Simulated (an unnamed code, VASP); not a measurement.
**One calculation of Be2Ge, two programs**

```
CELL_PARAMETERS angstrom
6.00199 0.00000 0.00000
-3.00100 5.19788 0.00000
0.00000 0.00000 3.85711
ATOMIC_POSITIONS crystal
Be 0.25111 0.33367 0.23913
Be 0.66633 0.91744 0.57246
Be 0.08256 0.74889 0.90580
Be 0.33367 0.25111 0.76087
Be 0.91744 0.66633 0.42754
Be 0.74889 0.08256 0.09420
Ge 0.34362 0.00000 0.33333
Ge 0.00000 0.34362 0.66667
Ge 0.65638 0.65638 0.00000
```

Alike in both runs: functional PBE; k mesh 6 × 6 × 4; occupations gaussian, width 0.1 eV; no spin polarisation.

The unnamed code relaxed the structure, and its values are those at the end. VASP's run is a single point on that final structure, the one shown.

```csv
,VASP,unnamed code
version,VASP 6.6.1,unnamed code
potentials or method,"VASP PAW PBE potentials, release 64 (Be, Ge_d)","scalar-relativistic, plane waves, PAW"
plane-wave cutoff (eV),520,420
valence electrons in the cell,54,54
```

The unnamed code gave:

```
gap on the k mesh at the Fermi level (eV) : none
pressure (GPa)                            : 0.2
rms of the force components (eV/Å)        : 0.008
```

Question: Which values does VASP return?

Answer: gap on the k mesh at the Fermi level (eV): none; pressure (GPa): 0.3; rms of the force components (eV/Å): 0.011.

A gap of «none» marks a metal or a gap that the smearing closes.

The k mesh is coarse, so the values compare programs but aren't converged.

How long it took:

|  | unnamed code | VASP |
| --- | --- | --- |
| wall time | 5.3 min | not given |
| run on | 1 thread | 1 core |
| processor | Arm Neoverse V1 | AMD EPYC 9R45 (Zen 5) |
| launch command | `dft run input.yaml --threads 1 --pin off --max-ram 2560MiB --backend cpu --events-out ev --progress --plain --runs-dir out` | `mpirun -np 1 vasp_std > vasp.out` |

Each time is that of a single run on a shared host, so it is rough. The unnamed code's time covers its whole relaxation, of 22 steps. The unnamed code was a development build.
